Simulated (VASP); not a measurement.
# Al16O25 (a cell with a defect) in VASP: a series of runs

Runs on Al16O25 (a cell with a defect). Level: PBE. Tasks: single point.

Everything below comes from runs of VASP 6.6.1. Logs are shortened: lines on timing, memory, paths and dates and some standing lists are left out, and cuts for length are marked.

## Step 1: The cell of the first run

The cell holds a defect, 41 atoms: a = 5.181 Å, b = 10.361 Å, c = 10.361 Å, α = 55.29°, β = 55.29°, γ = 55.29°.

## Step 2: Single point, PBE

File INCAR:

```
SYSTEM = Al16O25
PREC = Accurate
ENCUT = 520
EDIFF = 1E-6
ISMEAR = -1
SIGMA = 0.01
LREAL = Auto
LASPH = .True.
NELM = 120
ALGO = Normal
ISIF = 2
LWAVE = .False.
LCHARG = .False.
GGA = PE
NELECT = 200.0
NBANDS = 125
GGA_COMPAT = .False.
```

File KPOINTS:

```
regular mesh
0
Gamma
  1 1 1
  0 0 0
```

File POSCAR:

```
Al16O25
1.0
    2.4039417600      1.3879164200      4.3742070900
   -4.8078835200      2.7758328500      8.7484141900
    0.0000000000     -5.5516656900      8.7484141900
Al O
16 25
Direct
    0.6568099218      0.3452385139      0.2973372210
    0.8641035061      0.4302960085      0.4357245937
    0.1592206246      0.0782106851      0.0619475027
    0.3271338164      0.1880209186      0.1830181598
    0.6514198676      0.3250719129      0.8177320763
    0.8656216028      0.4291785204      0.9282790989
    0.1562829689      0.0777123928      0.5783465313
    0.3631628632      0.1821143284      0.6777072719
    0.6337656180      0.8348119796      0.3217678875
    0.8516412646      0.9324167450      0.4202010227
    0.1206146227      0.5370588444      0.0765976550
    0.3182054017      0.6833550452      0.1679482478
    0.6461565258      0.8269276368      0.8201646620
    0.8555875736      0.9247062359      0.9260446576
    0.1466729387      0.5771551145      0.5673371742
    0.3531129824      0.6796847714      0.6736444196
    0.4407281349      0.0265028212      0.3799300619
    0.9422361623      0.1323227733      0.2718079286
    0.0699344064      0.3466084311      0.2818087339
    0.7350167764      0.2254460416      0.0345779862
    0.2756879844      0.2844027911      0.4736575904
    0.4651964786      0.4921139871      0.1251532371
    0.4613241682      0.0102159678      0.8776687164
    0.9713388645      0.1244390922      0.7773401335
    0.0380303713      0.3840781837      0.7121647650
    0.7498914416      0.2143776939      0.5608677061
    0.3156663258      0.2582295345      0.9017586089
    0.5448789464      0.4884843280      0.6160308770
    0.4409972289      0.5310357030      0.3691050333
    0.9104111336      0.6413461029      0.2848275483
    0.0491885866      0.8806553259      0.2212116652
    0.7409082742      0.7157495429      0.0367950108
    0.2427262885      0.7926792709      0.4617172094
    0.5499502106      0.9837701502      0.1194811749
    0.4561276417      0.5283866121      0.8660190082
    0.9439525582      0.6353181772      0.7667829501
    0.0651098114      0.8720557802      0.7245381777
    0.7467021970      0.7236269678      0.5312855995
    0.2442844061      0.7986200810      0.9606478799
    0.5694132754      0.9767382012      0.6162451496
    1.0130383775      0.4025532130      0.0685515936
```

Potentials or basis: VASP PAW PBE potentials, release 64 (Al, O).

The run is started by

```
$ cat potpaw_PBE.64/Al/POTCAR potpaw_PBE.64/O/POTCAR > POTCAR
$ mpirun -np 1 vasp_gam > vasp.out
```

OUTCAR:

```text
SYSTEM = Al16O25
   PREC = Accurate
   ENCUT = 520
   EDIFF = 1E-6
   ISMEAR = -1
   LREAL = Auto
   LASPH = .True.
   NELM = 120
   ISIF = 2
   GGA = PE
   NELECT = 200.0

 ion  position               nearest neighbor table
   1  0.657  0.345  0.297-  18 1.90  21 1.91  22 1.92  29 1.93  41 2.01  19 2.06  26 2.46   4 2.68
                            12 2.73   2 2.87  11 2.99   6 3.02   8 3.04   2 3.21  10 3.36
   2  0.864  0.430  0.436-  19 1.74  28 1.79  30 1.89  21 1.90  26 2.09  29 2.16   7 2.81  15 2.85
                            11 2.86   1 2.87   5 3.09   1 3.21   9 3.26
   3  0.159  0.078  0.062-  23 1.86  27 1.89  20 1.91  31 1.91  34 1.97  18 2.05   4 2.76  14 2.79
                             6 2.80  10 2.87   8 3.12  12 3.27
   4  0.327  0.188  0.183-  19 1.84  20 1.88  17 1.92  18 1.94  41 2.02  34 2.05  27 2.60   1 2.68
                             3 2.76  11 2.80   9 2.82   5 2.92   7 3.25
   5  0.651  0.325  0.818-  27 1.80  24 1.88  25 1.93  28 1.94  35 1.98  20 2.06   6 2.82   8 2.83
                            16 2.83   4 2.92   2 3.09   6 3.19  14 3.26  11 3.32
   6  0.866  0.429  0.928-  41 1.83  36 1.92  27 1.94  22 2.01  20 2.06  35 2.07  25 2.11   3 2.80
                             5 2.82  15 2.88  11 2.97   1 3.02   5 3.19  13 3.22  11 3.36
   7  0.156  0.078  0.578-  26 1.79  17 1.89  37 1.93  24 1.94  40 1.94  21 2.06   8 2.69  14 2.80
                            10 2.80   2 2.81   8 3.24   4 3.25  16 3.28
   8  0.363  0.182  0.678-  26 1.77  25 1.87  23 1.92  21 1.95  24 1.96  40 2.06   7 2.69  13 2.83
                             5 2.83   1 3.04   3 3.12  15 3.20   7 3.24
   9  0.634  0.835  0.322-  30 1.79  33 1.83  34 1.88  17 1.93  31 2.00  38 2.05  10 2.67  12 2.77
                            16 2.82   4 2.82  10 3.21  14 3.24   2 3.26
  10  0.852  0.932  0.420-  33 1.82  40 1.84  18 1.88  31 1.95  17 1.96  38 2.02   9 2.67   7 2.80
                            15 2.84   3 2.87   9 3.21  13 3.26   1 3.36
  11  0.121  0.537  0.077-  41 1.82  32 1.84  22 1.86  35 1.88  19 1.91  30 2.38  39 2.57   4 2.80
                             2 2.86  12 2.96   6 2.97   1 2.99  14 3.08  16 3.22  12 3.23   5 3.32
  12  0.318  0.683  0.168-  31 1.89  22 1.90  30 1.91  39 1.92  32 1.92  29 1.96   1 2.73   9 2.77
                            13 2.81  11 2.96  11 3.23   3 3.27  15 3.30  14 3.34
  13  0.646  0.827  0.820-  39 1.82  36 1.85  23 1.86  40 1.88  37 2.02  32 2.07  14 2.70  12 2.81
                            16 2.83   8 2.83   6 3.22  14 3.23  10 3.26
  14  0.856  0.925  0.926-  39 1.78  34 1.89  24 1.94  23 1.95  37 1.97  32 2.05  13 2.70   3 2.79
                             7 2.80  11 3.08  13 3.23   9 3.24   5 3.26  12 3.34
  15  0.147  0.577  0.567-  38 1.84  25 1.86  29 1.87  28 1.96  36 1.99  33 2.07  16 2.73  10 2.84
                             2 2.85   6 2.88   8 3.20  16 3.23  12 3.30
  16  0.353  0.680  0.674-  37 1.84  38 1.85  35 1.85  28 1.92  36 1.98  33 2.06  15 2.73   9 2.82
                            13 2.83   5 2.83  11 3.22  15 3.23   7 3.28
  17  0.441  0.027  0.380-   7 1.89   4 1.92   9 1.93  10 1.96
  18  0.942  0.132  0.272-  10 1.88   1 1.90   4 1.94   3 2.05
  19  0.070  0.347  0.282-   2 1.74   4 1.84  11 1.91   1 2.06
  20  0.735  0.225  0.035-   4 1.88   3 1.91   6 2.06   5 2.06
  21  0.276  0.284  0.474-   2 1.90   1 1.91   8 1.95   7 2.06
  22  0.465  0.492  0.125-  11 1.86  12 1.90   1 1.92   6 2.01
[... 17 lines left out ...]
  40  0.569  0.977  0.616-  10 1.84  13 1.88   7 1.94   8 2.06
  41  0.013  0.403  0.069-  11 1.82   6 1.83   1 2.01   4 2.02

  LATTYP: Found a base centered monoclinic cell.
 ALAT       =    14.1357249055
 B/A-ratio  =     0.6802457681
 C/A-ratio  =     0.3664920511
 COS(beta)  =    -0.1016821385

  Lattice vectors:

 A1 = (   7.2118252800,  -1.3879164300,  -4.3742071000)
 A2 = (   2.4039417600,   6.9395821100,  -4.3742071000)
 A3 = (   2.4039417600,   1.3879164200,   4.3742070900)

Analysis of symmetry for initial positions (statically):
=====================================================================
 Subroutine PRICEL returns:
 Original cell was already a primitive cell.

 Routine SETGRP: Setting up the symmetry group for a
 base centered monoclinic supercell.

 Subroutine GETGRP returns: Found  1 space group operations
 (whereof  1 operations were pure point group operations)
 out of a pool of  4 trial point group operations.

The static configuration has the point symmetry C_1 .

Analysis of symmetry for dynamics (positions and initial velocities):
=====================================================================
 Subroutine PRICEL returns:
 Original cell was already a primitive cell.

 Routine SETGRP: Setting up the symmetry group for a
 base centered monoclinic supercell.

 Subroutine GETGRP returns: Found  1 space group operations
 (whereof  1 operations were pure point group operations)
 out of a pool of  4 trial point group operations.

The dynamic configuration has the point symmetry C_1 .

 Subroutine INISYM returns: Found  1 space group operations
 (whereof  1 operations are pure point group operations),
 and found     1 'primitive' translations

----------------------------------------------------------------------------------------

                                     Primitive cell

  volume of cell :     350.2659

  direct lattice vectors                    reciprocal lattice vectors
     2.403941760  1.387916420  4.374207090     0.207991728  0.120084080  0.076204287
    -4.807883520  2.775832850  8.748414190    -0.103995864  0.060042040  0.038102144
     0.000000000 -5.551665690  8.748414190    -0.000000000 -0.120084080  0.038102144

  length of vectors
     5.180630815 10.361261641 10.361261640     0.251967932  0.125983966  0.125983966

  position of ions in fractional coordinates (direct lattice)
     0.656809922  0.345238514  0.297337221
     0.864103506  0.430296009  0.435724594
     0.159220625  0.078210685  0.061947503
     0.327133816  0.188020919  0.183018160
     0.651419868  0.325071913  0.817732076
     0.865621603  0.429178520  0.928279099
[... 33 lines left out ...]
     0.569413275  0.976738201  0.616245150
     0.013038378  0.402553213  0.068551594

  ion indices of the primitive-cell ions
   primitive index   ion index
                 1           1
                 2           2
                 3           3
                 4           4
                 5           5
                 6           6
[... 33 lines left out ...]
                40          40
                41          41

----------------------------------------------------------------------------------------

 KPOINTS: regular mesh

Automatic generation of k-mesh.
 Grid dimensions read from file:
 generate k-points for:    1    1    1

 Generating k-lattice:

  Cartesian coordinates                     Fractional coordinates (reciprocal lattice)
     0.207991728  0.120084080  0.076204287     1.000000000  0.000000000  0.000000000
    -0.103995864  0.060042040  0.038102144    -0.000000000  1.000000000  0.000000000
    -0.000000000 -0.120084080  0.038102144     0.000000000  0.000000000  1.000000000

  Length of vectors
     0.251967932  0.125983966  0.125983966

  Shift w.r.t. Gamma in fractional coordinates (k-lattice)
     0.000000000  0.000000000  0.000000000

 Subroutine IBZKPT returns following result:
 ===========================================

 Found      1 irreducible k-points:

 Following reciprocal coordinates:
            Coordinates               Weight
  0.000000  0.000000  0.000000      1.000000
   k-points           NKPTS =      1   k-points in BZ     NKDIM =      1   number of bands    NBANDS=    125
   number of dos      NEDOS =    301   number of ions     NIONS =     41
   total plane-waves  NPLWV = 256000
   dimension x,y,z NGX =    40 NGY =   80 NGZ =   80
   dimension x,y,z NGXF=    80 NGYF=  160 NGZF=  160
   ions per type =              16  25
   NGX,Y,Z   is equivalent  to a cutoff of  12.84, 12.84, 12.84 a.u.
   NGXF,Y,Z  is equivalent  to a cutoff of  25.67, 25.67, 25.67 a.u.
 SYSTEM =  Al16O25
   PREC   = accura    normal or accurate (medium, high low for compatibility)
   ISTART =      0    job   : 0-new  1-cont  2-samecut
   ICHARG =      2    charge: 1-file 2-atom 10-const
   ISPIN  =      1    spin polarized calculation?
   LNONCOLLINEAR =      F non collinear calculations
   LSORBIT =      F    spin-orbit coupling
   LASPH  =      T    aspherical Exc in radial PAW
   ENCUT  =  520.0 eV  38.22 Ry    6.18 a.u.   9.63 19.27 19.27*2*pi/ulx,y,z
   NELM   =    120;   NELMIN=  2; NELMDL= -5     # of ELM steps
   EDIFF  = 0.1E-05   stopping-criterion for ELM
   LREAL  =      T    real-space projection
   EDIFFG = 0.1E-04   stopping-criterion for IOM
   NSW    =      0    number of steps for IOM
   IBRION =     -1    ionic relax: 0-MD 1-quasi-New 2-CG
   NFREE  =      0    steps in history (QN), initial steepest desc. (CG)
   ISIF   =      2    stress and relaxation
   ISYM   =      2    0-nonsym 1-usesym 2-fastsym
   POTIM  = 0.5000    time-step for ionic-motion
   TEBEG  =    0.0;   TEEND  =   0.0 temperature during run
   PSTRESS=    0.0 pullay stress
   NELECT =     200.0000    total number of electrons
   NUPDOWN=      -1.0000    fix difference up-down
   EMIN   =  10.00;   EMAX   =-10.00  energy-range for DOS
   EFERMI =   0.00;   METHOD = LEGACY
   ISMEAR =    -1;   SIGMA  =   0.01  broadening in eV -4-tet -1-fermi 0-gaus
   EFERMI_NEDOS =   21; number of points for ismear=-14 and -15
   IALGO  =     38    algorithm
   IMIX   =      4    mixing-type and parameters
     AMIX     =   0.40;   BMIX     =  1.00
     AMIX_MAG =   1.60;   BMIX_MAG =  1.00
  volume/ion in A,a.u.               =       8.54        57.65
  Fermi-wavevector in a.u.,A,eV,Ry     =   1.358164  2.566558 25.097435  1.844609
  Thomas-Fermi vector in A             =   2.485021
   LORBIT       =      0    0 simple, 1 ext, 2 COOP (PROOUT), +10 PAW based schemes
   GGA     = PE    functional components
   LHFCALC =     F    Hartree Fock is set to
   AEXX    =    0.0000 exact exchange contribution
   IVDW    =     0    specifies the selected vdW correction
   LEPSILON=     F    determine dielectric tensor
   LRPA    =     F    only Hartree local field effects (RPA)
 non-spin polarized calculation
  energy-cutoff  :      520.00
  volume of cell :      350.27
 maximum number of plane-waves:      4692
 NGX is ok and might be reduce to    40

 number of electron     200.0000002 magnetization

 Free energy of the ion-electron system (eV)
  ---------------------------------------------------
  ext. energy  EPLUGINS =         0.00000000
  ---------------------------------------------------
  free energy    TOTEN  =      -280.85838730 eV

  energy without entropy =     -280.85838730  energy(sigma->0) =     -280.85838730

 E-fermi :   8.1046     XC(G=0): -11.7312

 val. band max:        7.8546746923   @ k =   0.0000   0.0000   0.0000
 cond. band min:      11.8771048603   @ k =   0.0000   0.0000   0.0000
 fundamental gap:      4.0224301680
 Fermi energy:         8.1045871857

 k-point     1 :       0.0000    0.0000    0.0000
  band No.  band energies     occupation
      1     -13.1740      2.00000
      2     -12.2058      2.00000
      3     -12.1627      2.00000
      4     -12.0857      2.00000
      5     -11.7648      2.00000
      6     -11.7007      2.00000
[... 104 lines left out ...]
    111      15.6056      0.00000
    112      15.8422      0.00000
 [bands above 112 left out]

------------------------ aborting loop because EDIFF is reached ----------------------------------------

  FORCE on cell =-STRESS in cart. coord.  units (eV):
  Direction    XX          YY          ZZ          XY          YZ          ZX
  --------------------------------------------------------------------------------------
  -------------------------------------------------------------------------------------
  Total       41.4779134     43.1504659     36.3414043     -4.0362070     -8.3951334     -4.2854605
  in kB      189.7272206    197.3777678    166.2319306    -18.4623159    -38.4008066    -19.6024446
  external PRESSURE =     184.4456397 kB  Pullay stress =       0.0000000 kB

 VOLUME and BASIS-vectors are now :
 -----------------------------------------------------------------------------
  energy-cutoff  :      520.00
  volume of cell :      350.27
      direct lattice vectors                 reciprocal lattice vectors
     2.403941760  1.387916420  4.374207090     0.207991728  0.120084080  0.076204287
    -4.807883520  2.775832850  8.748414190    -0.103995864  0.060042040  0.038102144
     0.000000000 -5.551665690  8.748414190    -0.000000000 -0.120084080  0.038102144

 POSITION                                       TOTAL-FORCE (eV/Angst)
 -----------------------------------------------------------------------------------
     -0.08093      0.21920      8.49454        -0.005131     -0.019069     -0.006528
      0.00844     -0.02526     11.35607        -0.002406     -0.006417      0.017566
      0.00673      0.09417      1.92263        -0.010017     -0.004551     -0.006133
     -0.11757     -0.04011      4.67695         0.014370      0.006308      0.003290
      0.00307     -2.73331     12.84717         0.001394      0.003207      0.000761
      0.01746     -2.76076     15.66201        -0.008448      0.009376     -0.008223
[... 33 lines left out ...]
     -3.32721      0.08037     16.42681         0.002365     -0.011117      0.003499
     -1.90409      0.75494      4.17845         0.005293     -0.011163     -0.004247
 -----------------------------------------------------------------------------------
    total drift:                               -0.015003      0.002560     -0.000132

  FREE ENERGIE OF THE ION-ELECTRON SYSTEM (eV)
  ---------------------------------------------------
  free  energy   TOTEN  =      -280.8583872974 eV

  energy  without entropy=     -280.8583872974  energy(sigma->0) =     -280.85838730
```

It took 3.9 min on 1 thread of Intel Xeon 8481C, shared host; peak memory 0.49 GiB.

What came out:

* Free energy: -280.8584 eV
* Largest force: 0.039 eV/Å

Forces on the atoms (eV/Å):
```
Al  -0.005 -0.019 -0.007
Al  -0.002 -0.006  0.018
Al  -0.010 -0.005 -0.006
Al   0.014  0.006  0.003
Al   0.001  0.003  0.001
Al  -0.008  0.009 -0.008
Al   0.005  0.013 -0.008
Al  -0.004  0.000  0.007
Al  -0.015  0.000 -0.003
Al  -0.005  0.004  0.013
Al  -0.010  0.017  0.024
Al   0.007  0.005  0.012
Al   0.006  0.005 -0.014
Al  -0.005 -0.002  0.006
Al   0.007 -0.002 -0.006
Al  -0.003 -0.001  0.000
O   -0.003  0.004  0.003
O    0.002 -0.010 -0.008
O    0.011  0.005 -0.037
O    0.005  0.005 -0.003
O    0.004 -0.004  0.001
O    0.006  0.001 -0.005
O   -0.004 -0.001  0.002
O    0.000 -0.009  0.002
O   -0.002  0.006  0.003
O   -0.005  0.010  0.000
O    0.003 -0.005 -0.001
O   -0.003 -0.004 -0.002
O   -0.012 -0.003  0.000
O    0.007 -0.003 -0.002
O    0.002  0.006 -0.002
O   -0.001  0.001  0.010
O    0.004 -0.003  0.003
O    0.003 -0.004  0.007
O    0.003  0.005  0.009
O   -0.001 -0.008 -0.005
O    0.005  0.004  0.002
O   -0.001  0.005 -0.003
O   -0.003 -0.006 -0.001
O    0.002 -0.011  0.003
O    0.005 -0.011 -0.004
```

Caveat: the k points lie up to 1.22 Å⁻¹ apart, too coarse for converged energies, forces and pressures; the cell carries a net charge on a neutralising background, which shifts energy and pressure; the cell is charged against a uniform background, so pressure and absolute levels hang on convention.

(Continued in part 2 of 2.)
